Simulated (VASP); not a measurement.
Write the native input for VASP 6.6.1 that does the following.

```
Task                   : single point
Functional             : LDA
Potentials or basis    : VASP PAW LDA potentials, release 64 (Hg, Te)
Cutoff                 : 500 eV
k mesh                 : 6 × 6 × 6
Occupations            : fermi-dirac, width 0.1 eV
Spin                   : no spin polarisation
Dipole correction      : no
Further INCAR settings : ALGO = Normal; EDIFF = 1e-06; NBANDS = 16
```

The structure of HgTe lies in POSCAR:

```
HgTe
1.0
   -3.0456030000      3.0456030000      1.5594100000
    3.0456030000     -3.0456030000      1.5594100000
    3.0456030000      3.0456030000     -1.5594100000
Hg Te
1 1
Direct
    0.2500000000      0.7500000000      0.5000000000
    0.0000000000      0.0000000000      0.0000000000
```

These files were run (other wordings do the same):

INCAR

```
PREC = Accurate
ENCUT = 500
EDIFF = 1E-6
ISMEAR = -1
SIGMA = 0.1
LREAL = F
LASPH = T
NELM = 120
ALGO = Normal
ISIF = 2
LWAVE = F
LCHARG = T
LELF = T
LVHAR = T
NBANDS = 16
GGA_COMPAT = F
```

KPOINTS

```
regular mesh
0
Gamma
  6 6 6
```

Potentials or basis: VASP PAW LDA potentials, release 64 (Hg, Te).

Command:

```bash
$ cat potpaw_LDA.64/Hg/POTCAR potpaw_LDA.64/Te/POTCAR > POTCAR
$ mpirun -np 1 vasp_std > vasp.out
```

It gave:

```
Pressure               : -4.5 GPa
Band gap on the k mesh : zero (bands 9 and 10 overlap by 3.84 eV)
```

Caveat: the k points lie up to 0.38 Å⁻¹ apart, too coarse for converged energies and pressures of a metal; spin-orbit coupling is left out, which moves the levels of the heavy elements.

Wall time 30 s on 1 thread of Intel(R) Xeon(R) Processor (Emerald Rapids), on a shared host, peak memory 0.18 GiB.
